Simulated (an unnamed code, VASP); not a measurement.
One calculation of HfSi2B2, two programs

```
Hf Si B
1.0
     4.32221    0.00000    0.00000
    -2.16111    3.74314    0.00000
     0.00000    0.00000    4.65112
Hf Si B
1 2 2
Direct
  0.00000 0.00000 0.00000
  0.66667 0.33333 0.00000
  0.66667 0.33333 0.50000
  0.33333 0.66667 0.32123
  0.33333 0.66667 0.67877
```

Alike in both runs: functional PBE; k mesh 6 × 6 × 4; occupations gaussian, width 0.1 eV; no spin polarisation.

The unnamed code relaxed the structure, and its values are those at the end. VASP's run is a single point on that final structure, the one shown.

```csv
,VASP,unnamed code
version,VASP 6.6.1,unnamed code
potentials or method,"VASP PAW PBE potentials, release 64 (Hf_pv, Si, B)","scalar-relativistic, plane waves, PAW"
plane-wave cutoff (eV),520,420
valence electrons in the cell,24,40
```

```csv
,VASP,unnamed code,unnamed code less VASP
gap on the k mesh at the Fermi level (eV),none,none,-
pressure (GPa),-0.1,0.0,+0.15
rms of the force components (eV/Å),0.003,0.002,-0.0011
```

A gap of «none» marks a metal or a gap that the smearing closes. With one functional, cell and mesh, what is left measures potentials, basis and numerics. VASP's potentials hold 24 valence electrons a cell and the unnamed code's 40, so a difference there can come from the potentials and not from the codes.

Neither program's run includes spin-orbit coupling.

Run times:

- unnamed code: 43 s of wall time on 1 thread of an Intel Xeon Platinum 8488C (Sapphire Rapids), started by `dft run input.yaml --threads 1 --pin off --max-ram 2560MiB --backend cpu --events-out ev --progress --plain --runs-dir out`.

Each run was timed once on a host shared with other jobs, which can slow it. The unnamed code's time covers its whole relaxation, of 11 steps. The unnamed code was a development build.
